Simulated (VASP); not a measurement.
# Mg12TeF23 (a cell with a defect) in VASP: a series of runs

Runs on Mg12TeF23 (a cell with a defect). Level: PBE. Tasks: single point.

All numbers are computed with VASP 6.6.1; they aren't measurements. Logs are shortened: lines on timing, memory, paths and dates and some standing lists are left out, and cuts for length are marked.

**1. The cell of the first run**

The cell holds a defect, 36 atoms: a = 6.527 Å, b = 6.527 Å, c = 9.143 Å, α = 90.00°, β = 90.00°, γ = 90.00°.

**2. Single point, PBE**

Contents of INCAR:

```
  PREC = Accurate
  ENCUT = 520
  EDIFF = 1E-6
  ISMEAR = -1
  SIGMA = 0.01
  LREAL = Auto
  LASPH = True
  NELM = 100
  ALGO = Normal
  ISIF = 2
  LWAVE = False
  LCHARG = False
  GGA = PE
  NELECT = 192.0
  NBANDS = 120
```

Contents of KPOINTS:

```
Automatic mesh
0
Gamma
  3 3 2
```

Contents of POSCAR:

```
Mg12TeF23
1.0
    4.6151966100      4.6151966100      0.0000000000
   -4.6151966100      4.6151966100      0.0000000000
    0.0000000000      0.0000000000      9.1433505300
Mg Te F
12 1 23
Direct
    0.4598936141      0.0000000000      0.1937284760
    0.4995358246      0.0000000000      0.5000000000
    0.4598936141      0.0000000000      0.8062715240
    0.0121835424      0.5000000000      0.1681129858
   -0.0214445323      0.5000000000      0.5000000000
    0.0121835424      0.5000000000      0.8318870142
    0.0709328418      0.0000000000      0.0000000000
   -0.0162439891      0.0000000000      0.3316670002
   -0.0162439891      0.0000000000      0.6683329998
    0.5073511622      0.5000000000      0.0000000000
    0.4893338608      0.5000000000      0.3372433708
    0.4893338608      0.5000000000      0.6627566292
    0.7229536987      0.0000000000      0.0000000000
    0.6863128754      0.0000000000      0.3420101613
    0.6863128754      0.0000000000      0.6579898387
    0.2023221161      0.5000000000      0.0000000000
    0.1892222802      0.5000000000      0.3499195078
    0.1892222802      0.5000000000      0.6500804922
    0.4673413197      0.6916956867      0.1792115395
    0.5065994669      0.6967277551      0.5000000000
    0.4673413197      0.6916956867      0.8207884605
    0.0609763214      0.2034006552      0.1815845436
   -0.0276046499      0.1982669404      0.5000000000
    0.0609763214      0.2034006552      0.8184154564
    0.3320526416      0.0000000000      0.0000000000
    0.2853691912      0.0000000000      0.3584328750
    0.2853691912      0.0000000000      0.6415671250
    0.8115994714      0.5000000000      0.0000000000
    0.7956469141      0.5000000000      0.3244656212
    0.7956469141      0.5000000000      0.6755343788
    0.4673413197      0.3083043133      0.1792115395
    0.5065994669      0.3032722449      0.5000000000
    0.4673413197      0.3083043133      0.8207884605
    0.0609763214      0.7965993448      0.1815845436
   -0.0276046499      0.8017330596      0.5000000000
    0.0609763214      0.7965993448      0.8184154564
```

Potentials or basis: VASP PAW PBE potentials, release 64 (Mg, Te, F).

Run with:

```sh
$ cat potpaw_PBE.64/Mg/POTCAR potpaw_PBE.64/Te/POTCAR potpaw_PBE.64/F/POTCAR > POTCAR
$ mpirun -np 1 vasp_std > vasp.out
```

OUTCAR:

```text
PREC = Accurate
   ENCUT = 520
   EDIFF = 1E-6
   ISMEAR = -1
   LREAL = Auto
   LASPH = True
   NELM = 100
   ISIF = 2
   GGA = PE
   NELECT = 192.0

 ion  position               nearest neighbor table
   1  0.460  0.000  0.194-  26 1.89  25 1.96  14 2.01  19 2.02  31 2.02  13 2.47   2 2.81   7 3.10
                             8 3.35  11 3.52  11 3.52   3 3.54   8 3.64
   2  0.500  0.000  0.500-  14 1.89  15 1.89  26 1.91  27 1.91  20 1.98  32 1.98   1 2.81   3 2.81
                             8 3.52   9 3.52  11 3.59  12 3.59  11 3.59  12 3.59
   3  0.460  0.000  0.806-  27 1.89  25 1.96  15 2.01  21 2.02  33 2.02  13 2.47   2 2.81   7 3.10
                             9 3.35  12 3.52  12 3.52   1 3.54   9 3.64
   4  0.012  0.500  0.168-  22 1.97  34 1.97  16 1.98  29 2.01  28 2.02  17 2.02   5 3.04   6 3.07
                            11 3.48  10 3.58   8 3.59   8 3.59   7 3.63   7 3.63  10 3.64
   5  0.979  0.500  0.500-  17 1.94  18 1.94  23 1.97  35 1.97  30 2.00  29 2.00   4 3.04   6 3.04
                            11 3.52  12 3.52   8 3.61   9 3.61   8 3.61   9 3.61  11 3.65  12 3.65
   6  0.012  0.500  0.832-  24 1.97  36 1.97  16 1.98  30 2.01  28 2.02  18 2.02   5 3.04   4 3.07
                            12 3.48  10 3.58   9 3.59   9 3.59   7 3.63   7 3.63  10 3.64
   7  0.071  0.000  0.000-  25 1.70  24 2.13  22 2.13  34 2.13  36 2.13  13 2.27   8 3.09   9 3.09
                             1 3.10   3 3.10   4 3.63   6 3.63   4 3.63   6 3.63
   8  0.984  0.000  0.332-  14 1.94  22 1.97  34 1.97  26 1.98  23 2.01  35 2.01   9 3.08   7 3.09
                             1 3.35  13 3.48   2 3.52   4 3.59   4 3.59   5 3.61   5 3.61   1 3.64
   9  0.984  0.000  0.668-  15 1.94  24 1.97  36 1.97  27 1.98  35 2.01  23 2.01   8 3.08   7 3.09
                             3 3.35  13 3.48   2 3.52   6 3.59   6 3.59   5 3.61   5 3.61   3 3.64
  10  0.507  0.500  0.000-  28 1.99  16 1.99  21 2.08  19 2.08  31 2.08  33 2.08  11 3.09  12 3.09
                            13 3.55  13 3.55   4 3.58   6 3.58   4 3.64   6 3.64
  11  0.489  0.500  0.337-  19 1.92  31 1.92  17 1.96  20 1.97  32 1.97  29 2.00  12 2.98  10 3.09
                             4 3.48   1 3.52   1 3.52   5 3.52   2 3.59   2 3.59   5 3.65
  12  0.489  0.500  0.663-  21 1.92  33 1.92  18 1.96  32 1.97  20 1.97  30 2.00  11 2.98  10 3.09
                             6 3.48   3 3.52   3 3.52   5 3.52   2 3.59   2 3.59   5 3.65
  13  0.723  0.000  0.000-   7 2.27   3 2.47   1 2.47  25 2.55   9 3.48   8 3.48  10 3.55  10 3.55

  14  0.686  0.000  0.342-   2 1.89   8 1.94   1 2.01
  15  0.686  0.000  0.658-   2 1.89   9 1.94   3 2.01
  16  0.202  0.500  0.000-   4 1.98   6 1.98  10 1.99
  17  0.189  0.500  0.350-   5 1.94  11 1.96   4 2.02
  18  0.189  0.500  0.650-   5 1.94  12 1.96   6 2.02
  19  0.467  0.692  0.179-  11 1.92   1 2.02  10 2.08
  20  0.507  0.697  0.500-  11 1.97  12 1.97   2 1.98
  21  0.467  0.692  0.821-  12 1.92   3 2.02  10 2.08
  22  0.061  0.203  0.182-   4 1.97   8 1.97   7 2.13
  23  0.972  0.198  0.500-   5 1.97   8 2.01   9 2.01
  24  0.061  0.203  0.818-   6 1.97   9 1.97   7 2.13
  25  0.332  0.000  0.000-   7 1.70   3 1.96   1 1.96  13 2.55
  26  0.285  0.000  0.358-   1 1.89   2 1.91   8 1.98
  27  0.285  0.000  0.642-   3 1.89   2 1.91   9 1.98
  28  0.812  0.500  0.000-  10 1.99   6 2.02   4 2.02
  29  0.796  0.500  0.324-   5 2.00  11 2.00   4 2.01
  30  0.796  0.500  0.676-   5 2.00  12 2.00   6 2.01
  31  0.467  0.308  0.179-  11 1.92   1 2.02  10 2.08
  32  0.507  0.303  0.500-  11 1.97  12 1.97   2 1.98
  33  0.467  0.308  0.821-  12 1.92   3 2.02  10 2.08
  34  0.061  0.797  0.182-   4 1.97   8 1.97   7 2.13
  35  0.972  0.802  0.500-   5 1.97   8 2.01   9 2.01
  36  0.061  0.797  0.818-   6 1.97   9 1.97   7 2.13

  LATTYP: Found a simple tetragonal cell.
 ALAT       =     6.5268736389
 C/A-ratio  =     1.4008775159

  Lattice vectors:

 A1 = (   4.6151966100,   4.6151966100,   0.0000000000)
 A2 = (  -4.6151966100,   4.6151966100,   0.0000000000)
 A3 = (   0.0000000000,   0.0000000000,   9.1433505300)

Analysis of symmetry for initial positions (statically):
=====================================================================
 Subroutine PRICEL returns:
 Original cell was already a primitive cell.

 Routine SETGRP: Setting up the symmetry group for a
 simple tetragonal supercell.

 Subroutine GETGRP returns: Found  4 space group operations
 (whereof  4 operations were pure point group operations)
 out of a pool of 16 trial point group operations.

The static configuration has the point symmetry C_2v.

Analysis of symmetry for dynamics (positions and initial velocities):
=====================================================================
 Subroutine PRICEL returns:
 Original cell was already a primitive cell.

 Routine SETGRP: Setting up the symmetry group for a
 simple tetragonal supercell.

[... 112 lines left out ...]
     0.036112582  0.036112582  0.000000000     0.333333333  0.000000000  0.000000000
    -0.036112582  0.036112582  0.000000000     0.000000000  0.333333333  0.000000000
     0.000000000  0.000000000  0.054684549     0.000000000  0.000000000  0.500000000

  Length of vectors
     0.051070903  0.051070903  0.054684549

  Shift w.r.t. Gamma in fractional coordinates (k-lattice)
     0.000000000  0.000000000  0.000000000

 Subroutine IBZKPT returns following result:
 ===========================================

 Found      8 irreducible k-points:

 Following reciprocal coordinates:
            Coordinates               Weight
  0.000000  0.000000  0.000000      1.000000
  0.333333  0.000000  0.000000      2.000000
  0.000000  0.333333  0.000000      2.000000
  0.333333  0.333333  0.000000      4.000000
  0.000000  0.000000  0.500000      1.000000
  0.333333  0.000000  0.500000      2.000000
  0.000000  0.333333  0.500000      2.000000
  0.333333  0.333333  0.500000      4.000000
   k-points           NKPTS =      8   k-points in BZ     NKDIM =      8   number of bands    NBANDS=    120
   number of dos      NEDOS =    301   number of ions     NIONS =     36
   total plane-waves  NPLWV = 175000
   dimension x,y,z NGX =    50 NGY =   50 NGZ =   70
   dimension x,y,z NGXF=   100 NGYF=  100 NGZF=  140
   ions per type =              12   1  23
   NGX,Y,Z   is equivalent  to a cutoff of  12.74, 12.74, 12.73 a.u.
   NGXF,Y,Z  is equivalent  to a cutoff of  25.47, 25.47, 25.46 a.u.
 SYSTEM =  unknown system
   PREC   = accura    normal or accurate (medium, high low for compatibility)
   ISTART =      0    job   : 0-new  1-cont  2-samecut
   ICHARG =      2    charge: 1-file 2-atom 10-const
   ISPIN  =      1    spin polarized calculation?
   LNONCOLLINEAR =      F non collinear calculations
   LSORBIT =      F    spin-orbit coupling
   LASPH  =      T    aspherical Exc in radial PAW
   ENCUT  =  520.0 eV  38.22 Ry    6.18 a.u.  12.14 12.14 17.00*2*pi/ulx,y,z
   NELM   =    100;   NELMIN=  2; NELMDL= -5     # of ELM steps
   EDIFF  = 0.1E-05   stopping-criterion for ELM
   LREAL  =      T    real-space projection
   EDIFFG = 0.1E-04   stopping-criterion for IOM
   NSW    =      0    number of steps for IOM
   IBRION =     -1    ionic relax: 0-MD 1-quasi-New 2-CG
   NFREE  =      0    steps in history (QN), initial steepest desc. (CG)
   ISIF   =      2    stress and relaxation
   ISYM   =      2    0-nonsym 1-usesym 2-fastsym
   POTIM  = 0.5000    time-step for ionic-motion
   TEBEG  =    0.0;   TEEND  =   0.0 temperature during run
   PSTRESS=    0.0 pullay stress
   NELECT =     192.0000    total number of electrons
   NUPDOWN=      -1.0000    fix difference up-down
   EMIN   =  10.00;   EMAX   =-10.00  energy-range for DOS
   EFERMI =   0.00;   METHOD = LEGACY
   ISMEAR =    -1;   SIGMA  =   0.01  broadening in eV -4-tet -1-fermi 0-gaus
   EFERMI_NEDOS =   21; number of points for ismear=-14 and -15
   IALGO  =     38    algorithm
   IMIX   =      4    mixing-type and parameters
     AMIX     =   0.40;   BMIX     =  1.00
     AMIX_MAG =   1.60;   BMIX_MAG =  1.00
  volume/ion in A,a.u.               =      10.82        73.01
  Fermi-wavevector in a.u.,A,eV,Ry     =   1.293213  2.443818 22.754373  1.672399
  Thomas-Fermi vector in A             =   2.424872
   LORBIT       =      0    0 simple, 1 ext, 2 COOP (PROOUT), +10 PAW based schemes
   GGA     = PE    functional components
   LHFCALC =     F    Hartree Fock is set to
   AEXX    =    0.0000 exact exchange contribution
   IVDW    =     0    specifies the selected vdW correction
   LEPSILON=     F    determine dielectric tensor
   LRPA    =     F    only Hartree local field effects (RPA)
 non-spin polarized calculation
  energy-cutoff  :      520.00
  volume of cell :      389.51
 maximum number of plane-waves:     10509
 NGX is ok and might be reduce to    50

 number of electron     191.9999981 magnetization

 Free energy of the ion-electron system (eV)
  ---------------------------------------------------
  ext. energy  EPLUGINS =         0.00000000
  ---------------------------------------------------
  free energy    TOTEN  =      -174.60029294 eV

  energy without entropy =     -174.60029294  energy(sigma->0) =     -174.60029294

 E-fermi :   4.6416     XC(G=0): -10.0640

 val. band max:        4.3465665197   @ k =   0.3333   0.0000   0.5000
 cond. band min:       6.8497197506   @ k =   0.0000   0.0000   0.0000
 fundamental gap:      2.5031532309
 Fermi energy:         4.6415629123

 k-point     1 :       0.0000    0.0000    0.0000
  band No.  band energies     occupation
      1     -21.6662      2.00000
      2     -21.5251      2.00000
      3     -21.2284      2.00000
      4     -21.1690      2.00000
      5     -21.0326      2.00000
      6     -20.9869      2.00000
[... 877 lines left out ...]
    107      11.4854      0.00000
    108      12.0470      0.00000
 [bands above 108 left out]

------------------------ aborting loop because EDIFF is reached ----------------------------------------

  FORCE on cell =-STRESS in cart. coord.  units (eV):
  Direction    XX          YY          ZZ          XY          YZ          ZX
  --------------------------------------------------------------------------------------
  -------------------------------------------------------------------------------------
  Total       42.3204703     42.3204703     42.7672524     16.4694404      0.0000000      0.0000000
  in kB      174.0785610    174.0785610    175.9163287     67.7444381      0.0000000      0.0000000
  external PRESSURE =     174.6911502 kB  Pullay stress =       0.0000000 kB

 VOLUME and BASIS-vectors are now :
 -----------------------------------------------------------------------------
  energy-cutoff  :      520.00
  volume of cell :      389.51
      direct lattice vectors                 reciprocal lattice vectors
     4.615196610  4.615196610  0.000000000     0.108337746  0.108337746  0.000000000
    -4.615196610  4.615196610  0.000000000    -0.108337746  0.108337746  0.000000000
     0.000000000  0.000000000  9.143350530     0.000000000  0.000000000  0.109369098

 POSITION                                       TOTAL-FORCE (eV/Angst)
 -----------------------------------------------------------------------------------
      2.12250      2.12250      1.77133        -0.003177     -0.003177      0.000335
      2.30546      2.30546      4.57168        -0.003986     -0.003986      0.000000
      2.12250      2.12250      7.37202        -0.003177     -0.003177     -0.000335
     -2.25137      2.36383      1.53712         0.007148      0.007148      0.003415
      2.20863      6.82382      4.57168         0.007475      0.007475      0.000000
     -2.25137      2.36383      7.60623         0.007148      0.007148     -0.003415
[... 28 lines left out ...]
      0.78764      8.18795      4.57168         0.001964      0.005235      0.000000
     -3.39504      3.95788      7.48306        -0.007622     -0.006202     -0.001789
 -----------------------------------------------------------------------------------
    total drift:                                0.034366      0.034366     -0.000001

  FREE ENERGIE OF THE ION-ELECTRON SYSTEM (eV)
  ---------------------------------------------------
  free  energy   TOTEN  =      -174.6002929405 eV

  energy  without entropy=     -174.6002929405  energy(sigma->0) =     -174.60029294
```

It took 11 min on 1 thread of Intel Xeon Platinum 8259CL at 2.50GHz (Skylake/Cascade Lake), shared host; peak memory 0.55 GiB.

What came out:

```yaml
Free_energy: -174.6003 eV
Largest_force: 0.101 eV/Å
```

Forces on the atoms (eV/Å):
```
Mg  -0.003 -0.003  0.000
Mg  -0.004 -0.004  0.000
Mg  -0.003 -0.003  0.000
Mg   0.007  0.007  0.003
Mg   0.007  0.007  0.000
Mg   0.007  0.007 -0.003
Mg  -0.056 -0.056  0.000
Mg   0.001  0.001  0.008
Mg   0.001  0.001 -0.008
Mg  -0.012 -0.012  0.000
Mg  -0.005 -0.005  0.001
Mg  -0.005 -0.005 -0.001
Te   0.003  0.003  0.000
F   -0.004 -0.004 -0.002
F   -0.004 -0.004  0.002
F    0.005  0.005  0.000
F   -0.002 -0.002  0.000
F   -0.002 -0.002  0.000
F    0.003  0.008  0.002
F   -0.001 -0.003  0.000
F    0.003  0.008 -0.002
F   -0.006 -0.008  0.002
F    0.005  0.002  0.000
F   -0.006 -0.008 -0.002
F    0.072  0.072  0.000
F   -0.002 -0.002 -0.001
F   -0.002 -0.002  0.001
F    0.004  0.004  0.000
F    0.000  0.000  0.013
F    0.000  0.000 -0.013
F    0.008  0.003  0.002
F   -0.003 -0.001  0.000
F    0.008  0.003 -0.002
F   -0.008 -0.006  0.002
F    0.002  0.005  0.000
F   -0.008 -0.006 -0.002
```

Levels at points of the mesh, in eV from the Fermi level:
```csv
k point,band 92,band 93,band 94,band 95,band 96,band 97,band 98,band 99,band 100,band 101
"(0.00, 0.00, 0.00)",-5.46,-5.31,-1.18,-1.03,-0.32,2.21,4.53,4.87,5.42,6.04
"(0.00, 0.00, 0.50)",-5.45,-5.32,-1.27,-1.03,-0.32,3.04,3.09,5.38,5.74,5.90
```

Caveat: the cell carries a net charge on a neutralising background, which shifts energy and pressure; the cell is charged against a uniform background, so pressure and absolute levels hang on convention; spin-orbit coupling is left out, which moves the levels of the heavy elements.

**3. Single point, PBE**

Contents of INCAR:

```
PREC = Accurate
ENCUT = 520
EDIFF = 1E-6
ISMEAR = -1
SIGMA = 0.01
LREAL = Auto
LASPH = True
NELM = 100
ALGO = Normal
ISIF = 2
LWAVE = False
LCHARG = True
GGA = PE
LELF = True
LVHAR = True
NELECT = 192.0
NBANDS = 120
```

KPOINTS is that of step 2.

Contents of POSCAR:

```
Mg12TeF23
1.0
    4.6151966100      4.6151966100      0.0000000000
   -4.6151966100      4.6151966100      0.0000000000
    0.0000000000      0.0000000000      9.1433505300
Mg Te F
12 1 23
Direct
    0.5000000000      0.0000000000      0.1666666667
    0.5000000000      0.0000000000      0.5000000000
    0.5000000000      0.0000000000      0.8333333333
    0.0000000000      0.5000000000      0.1666666667
    0.0000000000      0.5000000000      0.5000000000
    0.0000000000      0.5000000000      0.8333333333
    0.0000000000      0.0000000000      0.0000000000
    0.0000000000      0.0000000000      0.3333333333
    0.0000000000      0.0000000000      0.6666666667
    0.5000000000      0.5000000000      0.0000000000
    0.5000000000      0.5000000000      0.3333333333
    0.5000000000      0.5000000000      0.6666666667
    0.6970798600      0.0000000000      0.0000000000
    0.6970798600      0.0000000000      0.3333333333
    0.6970798600      0.0000000000      0.6666666667
    0.1970798600      0.5000000000      0.0000000000
    0.1970798600      0.5000000000      0.3333333333
    0.1970798600      0.5000000000      0.6666666667
    0.5000000000      0.6970798600      0.1666666667
    0.5000000000      0.6970798600      0.5000000000
    0.5000000000      0.6970798600      0.8333333333
    0.0000000000      0.1970798600      0.1666666667
    0.0000000000      0.1970798600      0.5000000000
    0.0000000000      0.1970798600      0.8333333333
    0.3029201400      0.0000000000      0.0000000000
    0.3029201400      0.0000000000      0.3333333333
    0.3029201400      0.0000000000      0.6666666667
    0.8029201400      0.5000000000      0.0000000000
    0.8029201400      0.5000000000      0.3333333333
    0.8029201400      0.5000000000      0.6666666667
    0.5000000000      0.3029201400      0.1666666667
    0.5000000000      0.3029201400      0.5000000000
    0.5000000000      0.3029201400      0.8333333333
    0.0000000000      0.8029201400      0.1666666667
    0.0000000000      0.8029201400      0.5000000000
    0.0000000000      0.8029201400      0.8333333333
```

Potentials or basis: VASP PAW PBE potentials, release 64 (Mg, Te, F).

Run with:

```sh
$ cat potpaw_PBE.64/Mg/POTCAR potpaw_PBE.64/Te/POTCAR potpaw_PBE.64/F/POTCAR > POTCAR
$ mpirun -np 1 vasp_std > vasp.out
```

It took 15 min on 1 thread of Intel Xeon Platinum 8259CL at 2.50GHz (Skylake/Cascade Lake), shared host; peak memory 0.55 GiB.

The run converged. Its results:

```yaml
Free_energy: -166.3982 eV
Largest_force: 13.034 eV/Å
```

Forces on the atoms (eV/Å):
```
Mg  -5.505 -5.505  8.724
Mg   0.135  0.135  0.000
Mg  -5.505 -5.505 -8.724
Mg  -0.117 -0.117 -0.434
Mg  -0.019 -0.019  0.000
Mg  -0.117 -0.117  0.434
Mg   9.216  9.216  0.000
Mg  -0.175 -0.175 -0.681
Mg  -0.175 -0.175  0.681
Mg   0.230  0.230  0.000
Mg   0.020  0.020 -0.533
Mg   0.020  0.020  0.533
Te   2.997  2.997  0.000
F    0.002  0.002  1.221
F    0.002  0.002 -1.221
F    0.013  0.013  0.000
F   -0.014 -0.014  0.259
F   -0.014 -0.014 -0.259
F    0.265 -1.397  1.144
F    0.012 -0.058  0.000
F    0.265 -1.397 -1.144
F    0.214  1.466  1.193
F   -0.020  0.082  0.000
F    0.214  1.466 -1.193
F   -2.133 -2.133  0.000
F   -0.077 -0.077  0.326
F   -0.077 -0.077 -0.326
F    0.157  0.157  0.000
F    0.012  0.012  0.251
F    0.012  0.012 -0.251
F   -1.397  0.265  1.144
F   -0.058  0.012  0.000
F   -1.397  0.265 -1.144
F    1.466  0.214  1.193
F    0.082 -0.020  0.000
F    1.466  0.214 -1.193
```

Levels at points of the mesh, in eV from the Fermi level:
| k point | band 93 | band 94 | band 95 | band 96 | band 97 | band 98 | band 99 | band 100 |
| --- | --- | --- | --- | --- | --- | --- | --- | --- |
| (0.00, 0.00, 0.00) | -5.47 | -1.17 | -0.80 | -0.28 | 1.68 | 4.40 | 4.42 | 5.49 |
| (0.00, 0.00, 0.50) | -5.48 | -1.26 | -0.80 | -0.27 | 2.22 | 2.99 | 5.74 | 5.77 |

Caveat: the cell carries a net charge on a neutralising background, which shifts energy and pressure; the cell is charged against a uniform background, so pressure and absolute levels hang on convention; spin-orbit coupling is left out, which moves the levels of the heavy elements.
